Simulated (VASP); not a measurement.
A run of VASP 6.6.1 is set up as follows.

Contents of POSCAR:

```
MgI2
1.0
    2.0274773836      1.1705646132      7.0377607660
   -2.0274773836      1.1705646132      7.0377607660
    0.0000000000     -2.3411292264      7.0377607660
Mg I
1 2
Direct
   -0.0000200682     -0.0000200682     -0.0000200682
    0.4200218872      0.4200218872      0.4200218872
    0.2466648478      0.2466648478      0.2466648478
```

File INCAR.step1:

```
SYSTEM = MgI2
ALGO = Normal
EDIFF = 1E-4
ENCUT = 520
GGA = PE
ISMEAR = 0
LASPH = .TRUE.
LCHARG = .FALSE.
LREAL = .FALSE.
LWAVE = .TRUE.
NBANDS = 15
NELM = 100
PREC = Accurate
SIGMA = 0.01
```

INCAR.step2

```
SYSTEM = MgI2
ALGO = Normal
EDIFF = 1E-7
ENCUT = 520
ISIF = 2
ISMEAR = 0
ISTART = 1
LASPH = .TRUE.
LCHARG = .FALSE.
LMIXTAU = .TRUE.
LREAL = .FALSE.
LWAVE = .FALSE.
METAGGA = R2SCAN
NBANDS = 15
NELM = 100
PREC = Accurate
SIGMA = 0.01
```

File KPOINTS:

```
k-points
0
G
  8 8 8
  0 0 0
```

Potentials or basis: VASP PAW PBE potentials, release 64 (Mg, I).

The run is started by

```sh
$ cat potpaw_PBE.64/Mg/POTCAR potpaw_PBE.64/I/POTCAR > POTCAR
$ cp INCAR.step1 INCAR
$ mpirun -np 1 vasp_std > vasp.out
$ cp INCAR.step2 INCAR
$ mpirun -np 1 vasp_std > vasp.out
```

**Question.** Estimate the largest force.

**Answer.** 0.050 eV/Å.

**Question.** Predict the band gap on the k mesh.

**Answer.** 3.27 eV (least direct gap 3.61 eV).

**Question.** What does it give for the pressure?

**Answer.** 1.0 GPa.

Forces on the atoms (eV/Å):
```
Mg   0.000  0.000 -0.001
I    0.000  0.000 -0.049
I    0.000  0.000  0.050
```

Caveat: the cell differs from its parent crystal (uniaxial z strain -3.0%); the PAW data sets were made with another functional, which shifts forces and pressure a little; spin-orbit coupling is left out, which moves the levels of the heavy elements. A k mesh can miss the band edges.

Timing: the r2SCAN single point behind this (3 atoms in its input) needed 34 min of wall time on one MPI rank of Intel Xeon 8259CL. The host was shared with other jobs.
